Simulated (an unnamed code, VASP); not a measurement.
## Co2Ru: VASP beside the unnamed code

File INCAR:

```
ALGO = Normal ; EDIFF = 1E-6
ENCUT = 690 ; GGA = PE
GGA_COMPAT = False ; ISIF = 2
ISMEAR = 0 ; ISPIN = 2
LASPH = True ; LCHARG = True
LELF = True ; LMAXMIX = 4
LORBIT = 11 ; LREAL = False
LVHAR = True ; LWAVE = False
MAGMOM = 3 3 3 3 0 0 ; NBANDS = 63
NELM = 200 ; PREC = Accurate
SIGMA = 0.1
```

The input KPOINTS:

```
k-points
0
Gamma
  6 6 6
```

POSCAR

```
Co2Ru
1.0
    0.0000000000      3.2177536168      3.2177536168
    3.2177536168      0.0000000000      3.2177536168
    3.2177536168      3.2177536168      0.0000000000
Co Ru
4 2
Direct
    0.6250000000      0.6250000000      0.6250000000
    0.1250000000      0.6250000000      0.6250000000
    0.6250000000      0.6250000000      0.1250000000
    0.6250000000      0.1250000000      0.6250000000
    0.0000000000      0.0000000000      0.0000000000
    0.2500000000      0.2500000000      0.2500000000
```

Input for the unnamed code:

```yaml
crystal:
  lattice:
    - [0.0, 3.2177536168, 3.2177536168]
    - [3.2177536168, 0.0, 3.2177536168]
    - [3.2177536168, 3.2177536168, 0.0]
  atoms:
    - { symbol: Co, position: [0.625, 0.625, 0.625], spin: 3.0 }
    - { symbol: Co, position: [0.125, 0.625, 0.625], spin: 3.0 }
    - { symbol: Co, position: [0.625, 0.625, 0.125], spin: 3.0 }
    - { symbol: Co, position: [0.625, 0.125, 0.625], spin: 3.0 }
    - { symbol: Ru, position: [0.0, 0.0, 0.0] }
    - { symbol: Ru, position: [0.25, 0.25, 0.25] }
basis:
  ecutwfc: 420
kpoints:
  mp_grid: { grid: [6, 6, 6] }
hamiltonian:
  xc: pbe
scf:
  occupations: { method: gaussian, width: 0.1 }
  lower_state_search: "off"
output:
  forces: true
  stress: true
  eigenvalues: true
  populations: true
magnetization:
  spin_polarized: true
```

Alike in both runs: task single point; functional PBE; k mesh 6 × 6 × 6; occupations gaussian, width 0.1 eV; collinear spin.

|  | VASP | unnamed code |
| --- | --- | --- |
| version | VASP 6.6.1 | unnamed code |
| potentials or method | VASP PAW PBE potentials, release 64 (Co_sv, Ru_sv) | scalar-relativistic, plane waves, PAW |
| plane-wave cutoff (eV) | 690 | 420 |
| valence electrons in the cell | 100 | 100 |

VASP gave:

- gap on the k mesh at the Fermi level (eV): none
- pressure (GPa): 21.0
- net moment per atom (μB): 1.19
- size of the moment on the site where the two differ most (μB): 1.65

Estimate the unnamed code's values.

gap on the k mesh at the Fermi level (eV): none; pressure (GPa): 22.2; net moment per atom (μB): 1.20; size of the moment on the site where the two differ most (μB): 1.65.

Site moments also hang on the region over which each program counts them. A gap of «none» marks a metal or a gap that the smearing closes.

Run times:

|  | VASP | unnamed code |
| --- | --- | --- |
| wall time | not given | 36 s |
| run on | 1 core | 1 thread |
| processor | Intel Xeon 6975P-C (Granite Rapids) | Intel Xeon at 2.5 GHz (Skylake/Cascade Lake) |
| launch command | `mpirun -np 1 vasp_std > vasp.out` | `dft run input.yaml --threads 1 --pin off --max-ram 2560MiB --backend cpu --events-out ev --progress --plain --runs-dir out` |

Each run was timed once on a host shared with other jobs, which can slow it. A time includes anything else that the run computed. The unnamed code was a development build. These times show the scale of the cost.
